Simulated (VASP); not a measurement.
# HfMo (Cmmm) in VASP: relaxation of cell and atoms with r2SCAN

Aim: the relaxation of cell and atoms of HfMo with r2SCAN.

Program: VASP 6.6.1. These are calculated values, not measurements. Logs are shortened: lines on timing, memory, paths and dates and some standing lists are left out, and cuts for length are marked.

**1. The cell of the first run**

It takes space group Cmmm (No. 65, orthorhombic). The conventional cell has a = 3.342 Å, b = 4.945 Å, c = 4.447 Å, α = 90.00°, β = 90.00°, γ = 90.00°. Hf (site symmetry mmm) has 8 Mo at 2.78 to 3.33 Å and 6 Hf at 2.98 to 3.34 Å within 3.7 Å. Within 3.7 Å of Mo (site symmetry mmm) lie 8 Hf at 2.78 to 3.33 Å and 6 Mo at 2.98 to 3.34 Å.

**2. Relaxation of cell and atoms, r2SCAN**

Contents of POSCAR:

```
HfMo
1.0
    1.6712035000     -2.4724670000      0.0000000000
    1.6712035000      2.4724670000      0.0000000000
    0.0000000000      0.0000000000      4.4470110000
Hf Mo
1 1
Direct
    0.0000000000      0.0000000000      0.0000000000
    0.5000000000      0.5000000000      0.5000000000
```

Contents of INCAR.step1:

```
SYSTEM = HfMo
PREC     = Accurate       ! precision mode
ENCUT    = 600            ! plane-wave cutoff, eV
ISMEAR   = 0              ! smearing method
SIGMA    = 0.1            ! smearing width, eV
LREAL    = .FALSE.        ! projectors in reciprocal space
LASPH    = .TRUE.         ! aspherical terms in the spheres
NELM     = 80             ! most SCF steps
GGA      = PE             ! functional
ALGO     = Normal         ! electronic algorithm
EDIFF    = 1E-4           ! SCF threshold, eV
LWAVE    = .TRUE.         ! write WAVECAR
LCHARG   = .FALSE.        ! write CHGCAR
KPAR     = 4
```

Contents of INCAR.step2:

```
SYSTEM = HfMo
PREC     = Accurate       ! precision mode
ENCUT    = 600            ! plane-wave cutoff, eV
EDIFF    = 1E-6           ! SCF threshold, eV
ISMEAR   = 0              ! smearing method
SIGMA    = 0.1            ! smearing width, eV
LREAL    = .FALSE.        ! projectors in reciprocal space
LASPH    = .TRUE.         ! aspherical terms in the spheres
NELM     = 80             ! most SCF steps
ALGO     = Normal         ! electronic algorithm
ISIF     = 3              ! what is computed and relaxed
LWAVE    = .FALSE.        ! write WAVECAR
LCHARG   = .FALSE.        ! write CHGCAR
METAGGA  = R2SCAN         ! meta-GGA
LMIXTAU  = .TRUE.       
IBRION   = 2              ! ionic algorithm
NSW      = 100            ! ionic steps
EDIFFG   = -0.01          ! ionic threshold
ISTART   = 1            
KPAR     = 4
```

Contents of KPOINTS:

```
regular mesh
0
G
  20 20 12
  0 0 0
```

Potentials or basis: VASP PAW PBE potentials, release 64 (Hf_pv, Mo_sv).

Command:

```sh
cat potpaw_PBE.64/Hf_pv/POTCAR potpaw_PBE.64/Mo_sv/POTCAR > POTCAR
cp INCAR.step1 INCAR
mpirun -np 4 vasp_std > vasp.out
cp INCAR.step2 INCAR
mpirun -np 4 vasp_std > vasp.out
```

OUTCAR:

```text
SYSTEM = HfMo
   PREC = Accurate
   ENCUT = 600
   EDIFF = 1E-6
   ISMEAR = 0
   LREAL = .FALSE.
   LASPH = .TRUE.
   NELM = 80
   ISIF = 3
   METAGGA = R2SCAN
   IBRION = 2
   NSW = 100
   EDIFFG = -0.01
   ISTART = 1

 ion  position               nearest neighbor table
   1  0.000  0.000  0.000-   2 2.78   2 2.78   2 2.78   2 2.78   2 3.33   2 3.33   2 3.33   2 3.33

   2  0.500  0.500  0.500-   1 2.78   1 2.78   1 2.78   1 2.78   1 3.33   1 3.33   1 3.33   1 3.33

  LATTYP: Found a base centered orthorhombic cell.
 ALAT       =     3.3424070000
 B/A-ratio  =     1.4794529810
 C/A-ratio  =     1.3304815960

  Lattice vectors:

 A1 = (   1.6712035000,  -2.4724670000,   0.0000000000)
 A2 = (   1.6712035000,   2.4724670000,   0.0000000000)
 A3 = (   0.0000000000,   0.0000000000,   4.4470110000)

Analysis of symmetry for initial positions (statically):
=====================================================================
 Subroutine PRICEL returns:
 Original cell was already a primitive cell.

 Routine SETGRP: Setting up the symmetry group for a
 base centered orthorhombic supercell.

 Subroutine GETGRP returns: Found  8 space group operations
 (whereof  8 operations were pure point group operations)
 out of a pool of  8 trial point group operations.

The static configuration has the point symmetry D_2h.

Analysis of symmetry for dynamics (positions and initial velocities):
=====================================================================
 Subroutine PRICEL returns:
 Original cell was already a primitive cell.

 Routine SETGRP: Setting up the symmetry group for a
 base centered orthorhombic supercell.

 Subroutine GETGRP returns: Found  8 space group operations
 (whereof  8 operations were pure point group operations)
 out of a pool of  8 trial point group operations.

The dynamic configuration has the point symmetry D_2h.

 Subroutine INISYM returns: Found  8 space group operations
 (whereof  8 operations are pure point group operations),
 and found     1 'primitive' translations

----------------------------------------------------------------------------------------

                                     Primitive cell

  volume of cell :      36.7501

  direct lattice vectors                    reciprocal lattice vectors
     1.671203500 -2.472467000  0.000000000     0.299185587 -0.202227168  0.000000000
     1.671203500  2.472467000  0.000000000     0.299185587  0.202227168  0.000000000
     0.000000000  0.000000000  4.447011000     0.000000000  0.000000000  0.224870143

  length of vectors
     2.984294591  2.984294591  4.447011000     0.361120261  0.361120261  0.224870143

  position of ions in fractional coordinates (direct lattice)
     0.000000000  0.000000000  0.000000000
     0.500000000  0.500000000  0.500000000

  ion indices of the primitive-cell ions
   primitive index   ion index
                 1           1
                 2           2

----------------------------------------------------------------------------------------

 KPOINTS: regular mesh

Automatic generation of k-mesh.
 Grid dimensions read from file:
 generate k-points for:   20   20   12

 Generating k-lattice:

  Cartesian coordinates                     Fractional coordinates (reciprocal lattice)
     0.014959279 -0.010111358  0.000000000     0.050000000  0.000000000  0.000000000
     0.014959279  0.010111358  0.000000000     0.000000000  0.050000000  0.000000000
     0.000000000  0.000000000  0.018739179     0.000000000  0.000000000  0.083333333

  Length of vectors
     0.018056013  0.018056013  0.018739179

  Shift w.r.t. Gamma in fractional coordinates (k-lattice)
     0.000000000  0.000000000  0.000000000

 Subroutine IBZKPT returns following result:
 ===========================================

 Found    777 irreducible k-points:

 Following reciprocal coordinates:
            Coordinates               Weight
  0.000000  0.000000  0.000000      1.000000
  0.050000  0.000000  0.000000      4.000000
  0.100000  0.000000  0.000000      4.000000
  0.150000  0.000000  0.000000      4.000000
  0.200000  0.000000  0.000000      4.000000
  0.250000  0.000000  0.000000      4.000000
[... 16 lines left out ...]
 -0.400000  0.050000  0.000000      4.000000
 -0.350000  0.050000  0.000000      4.000000
 [... further k-points ...]
   k-points           NKPTS =    777   k-points in BZ     NKDIM =    777   number of bands    NBANDS=     16
   number of dos      NEDOS =    301   number of ions     NIONS =      2
   total plane-waves  NPLWV =  20736
   dimension x,y,z NGX =    24 NGY =   24 NGZ =   36
   dimension x,y,z NGXF=    48 NGYF=   48 NGZF=   72
   ions per type =               1   1
   NGX,Y,Z   is equivalent  to a cutoff of  13.37, 13.37, 13.46 a.u.
   NGXF,Y,Z  is equivalent  to a cutoff of  26.74, 26.74, 26.92 a.u.
 SYSTEM =  HfMo
   PREC   = accura    normal or accurate (medium, high low for compatibility)
   ISTART =      1    job   : 0-new  1-cont  2-samecut
   ICHARG =      0    charge: 1-file 2-atom 10-const
   ISPIN  =      1    spin polarized calculation?
   LNONCOLLINEAR =      F non collinear calculations
   LSORBIT =      F    spin-orbit coupling
   LASPH  =      T    aspherical Exc in radial PAW
   ENCUT  =  600.0 eV  44.10 Ry    6.64 a.u.   5.96  5.96  8.88*2*pi/ulx,y,z
   NELM   =     80;   NELMIN=  2; NELMDL=  0     # of ELM steps
   EDIFF  = 0.1E-05   stopping-criterion for ELM
   LREAL  =      F    real-space projection
   EDIFFG = -.1E-01   stopping-criterion for IOM
   NSW    =    100    number of steps for IOM
   IBRION =      2    ionic relax: 0-MD 1-quasi-New 2-CG
   NFREE  =      1    steps in history (QN), initial steepest desc. (CG)
   ISIF   =      3    stress and relaxation
   ISYM   =      2    0-nonsym 1-usesym 2-fastsym
   POTIM  = 0.5000    time-step for ionic-motion
   TEBEG  =    0.0;   TEEND  =   0.0 temperature during run
   PSTRESS=    0.0 pullay stress
   NELECT =      24.0000    total number of electrons
   NUPDOWN=      -1.0000    fix difference up-down
   EMIN   =  10.00;   EMAX   =-10.00  energy-range for DOS
   EFERMI =   0.00;   METHOD = LEGACY
   ISMEAR =     0;   SIGMA  =   0.10  broadening in eV -4-tet -1-fermi 0-gaus
   EFERMI_NEDOS =   21; number of points for ismear=-14 and -15
   IALGO  =     38    algorithm
   IMIX   =      4    mixing-type and parameters
     AMIX     =   0.40;   BMIX     =  1.00
     AMIX_MAG =   1.60;   BMIX_MAG =  1.00
  volume/ion in A,a.u.               =      18.38       124.00
  Fermi-wavevector in a.u.,A,eV,Ry     =   1.420341  2.684055 27.447958  2.017368
  Thomas-Fermi vector in A             =   2.541266
   LORBIT       =      0    0 simple, 1 ext, 2 COOP (PROOUT), +10 PAW based schemes
   METAGGA = R2SCAN    functional components
   LHFCALC =     F    Hartree Fock is set to
   AEXX    =    0.0000 exact exchange contribution
   IVDW    =     0    specifies the selected vdW correction
   LEPSILON=     F    determine dielectric tensor
   LRPA    =     F    only Hartree local field effects (RPA)
 conjugate gradient relaxation of ions
 non-spin polarized calculation
 Gauss-broadening in eV      SIGMA  =   0.10
  energy-cutoff  :      600.00
  volume of cell :       36.75
 maximum number of plane-waves:      1256
   NGX = 11   NGY = 11   NGZ = 17

--------------------------------------- Ionic step        1  -------------------------------------------

 number of electron      23.9999998 magnetization

 Free energy of the ion-electron system (eV)
  ---------------------------------------------------
  ext. energy  EPLUGINS =         0.00000000
  ---------------------------------------------------
  free energy    TOTEN  =       -71.04697977 eV

  energy without entropy =      -71.03748692  energy(sigma->0) =      -71.04223335

------------------------ aborting loop because EDIFF is reached ----------------------------------------

  FORCE on cell =-STRESS in cart. coord.  units (eV):
  Direction    XX          YY          ZZ          XY          YZ          ZX
  --------------------------------------------------------------------------------------
  -------------------------------------------------------------------------------------
  Total       -0.1973287     -0.6414056     -0.5166554      0.0000000      0.0000000      0.0000000
  in kB       -8.6028602    -27.9630963    -22.5244156      0.0000000      0.0000000      0.0000000
  external PRESSURE =     -19.6967907 kB  Pullay stress =       0.0000000 kB
[... 165 lines left out ...]
  energy  without entropy=      -71.0416746793  energy(sigma->0) =      -71.04650179

--------------------------------------- Ionic step        6  -------------------------------------------

 number of electron      23.9999998 magnetization

 Free energy of the ion-electron system (eV)
  ---------------------------------------------------
  ext. energy  EPLUGINS =         0.00000000
  ---------------------------------------------------
  free energy    TOTEN  =       -71.05146731 eV

  energy without entropy =      -71.04179973  energy(sigma->0) =      -71.04663352

 E-fermi :   7.8424     XC(G=0): -13.4586

 val. band max:        7.8421456449   @ k =   0.1000   0.0000   0.3333
 cond. band min:       7.8435257261   @ k =   0.3500   0.0500   0.0000
 fundamental gap:      0.0013800812
 Fermi energy:         7.8424218362

 k-point     1 :       0.0000    0.0000    0.0000
  band No.  band energies     occupation
      1     -54.3247      2.00000
      2     -27.8080      2.00000
      3     -27.4831      2.00000
      4     -27.3869      2.00000
      5     -22.9725      2.00000
      6     -22.7500      2.00000
[... 8 lines left out ...]
     15      10.6247      0.00000
     16      10.8490      0.00000
[... 420 lines left out ...]
  band No.  band energies     occupation
      1     -54.2802      2.00000
      2     -27.8435      2.00000
      3     -27.6944      2.00000
      4     -27.4579      2.00000
      5     -23.4024      2.00000
      6     -22.9848      2.00000
[... 8 lines left out ...]
     15      10.5120      0.00000
     16      12.6200      0.00000

 [... further k-points ...]

------------------------ aborting loop because EDIFF is reached ----------------------------------------

  FORCE on cell =-STRESS in cart. coord.  units (eV):
  Direction    XX          YY          ZZ          XY          YZ          ZX
  --------------------------------------------------------------------------------------
  -------------------------------------------------------------------------------------
  Total        0.0163215      0.0173615     -0.0178090     -0.0000000      0.0000000      0.0000000
  in kB        0.7201025      0.7659875     -0.7857316     -0.0000000      0.0000000      0.0000000
  external PRESSURE =       0.2334528 kB  Pullay stress =       0.0000000 kB
[... 17 lines left out ...]
  FREE ENERGIE OF THE ION-ELECTRON SYSTEM (eV)
  ---------------------------------------------------
  free  energy   TOTEN  =       -71.0514673123 eV

  energy  without entropy=      -71.0417997282  energy(sigma->0) =      -71.04663352

 reached required accuracy - stopping structural energy minimisation
```

Wall time 9.4 min (4 MPI ranks of Intel Xeon 6975P-C (Granite Rapids), shared host); peak memory 0.69 GiB.

Results:

| Quantity | Value |
| --- | --- |
| Free energy | -71.0515 eV |
| Relaxed volume | 18.16 Å³/atom |
| Relaxed cell | a = 2.966 Å, b = 2.966 Å, c = 4.423 Å, α = 90.00°, β = 90.00°, γ = 111.07° |
| Space group after relaxing (to 0.1 Å) | Cmmm (No. 65) |
| Energy gained by relaxing | 2.2 meV/atom |
| Ionic steps | 6 |
| Pressure after relaxing | 0.0 GPa |
| Band gap on the k mesh | zero (bands 12 and 13 overlap by 2.77 eV) |

Step by step:
```tsv
step	energy change (eV)	largest force (eV/Å)	pressure (GPa)	volume (Å³)
1	0.0000	0.0000	-1.97	36.75
2	0.0043	0.0000	3.67	35.56
3	-0.0035	0.0000	0.19	36.27
4	-0.0035	0.0000	0.22	36.26
5	-0.0043	0.0000	0.08	36.30
6	-0.0045	0.0000	0.02	36.31
```

Final structure:
```xyz
2
Lattice="1.6786 -2.4455 0.0000 1.6786 2.4455 0.0000 0.0000 0.0000 4.4232" Properties=species:S:1:pos:R:3 pbc="T T T"
Hf    0.0000    0.0000    0.0000
Mo    1.6786    0.0000    2.2116
```

Caveat: the PAW data sets were made with another functional, which shifts forces and pressure a little; spin-orbit coupling is left out, which moves the levels of the heavy elements.
